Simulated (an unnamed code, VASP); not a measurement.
# Al8H in VASP and in the unnamed code

```xyz
18
Lattice="5.7135 0.0000 0.0000 0.0000 8.0801 0.0000 0.0000 0.0000 22.2433" Properties=species:S:1:pos:R:3 pbc="T T T"
Al    1.4284    2.0200    4.0000
Al    1.4284    6.0601    4.0000
Al    4.2851    2.0200    4.0000
Al    4.2851    6.0601    4.0000
Al    0.0000    0.0000    5.4284
Al    0.0000    4.0401    5.4284
Al    2.8568    0.0000    5.4284
Al    2.8568    4.0401    5.4284
Al    1.4284    2.0200    6.9012
Al    1.4284    6.0601    6.9012
Al    4.2851    2.0200    6.9012
Al    4.2851    6.0601    6.9012
Al    0.0000    0.0000    8.2433
Al    0.0000    4.0401    8.2433
Al    2.8568    0.0000    8.2433
Al    2.8568    4.0401    8.2433
H     4.2851   -0.4595   11.2433
H     4.2851    0.4595   11.2433
```

Alike in both runs: task single point; functional PBE; k mesh 5 × 4 × 1; occupations gaussian, width 0.1 eV; no spin polarisation.

|  | VASP | unnamed code |
| --- | --- | --- |
| version | VASP 6.6.1 | unnamed code |
| potentials or method | VASP PAW PBE potentials, release 64 (Al, H) | scalar-relativistic, plane waves, PAW |
| plane-wave cutoff (eV) | 520 | 420 |
| valence electrons in the cell | 50 | 50 |

```csv
,VASP,unnamed code,unnamed code less VASP
gap on the k mesh at the Fermi level (eV),none,none,-
rms of the force components (eV/Å),0.683,0.683,-0.0001
```

Atom by atom the forces differ by 0.001 eV/Å (rms over components). A gap of «none» marks a metal or a gap that the smearing closes. The functional is the same, so the differences come from potentials, cutoffs and numerics.

How long it took:

- unnamed code: 43 s of wall time on 1 thread of an Arm Neoverse V2, started by `dft run input.yaml --threads 1 --pin off --max-ram 3072MiB --backend cpu --events-out ev --progress --plain --runs-dir out`.

Each time is that of a single run on a shared host, so it is rough. A time includes anything else that the run computed. The unnamed code was a development build. These times show the scale of the cost.
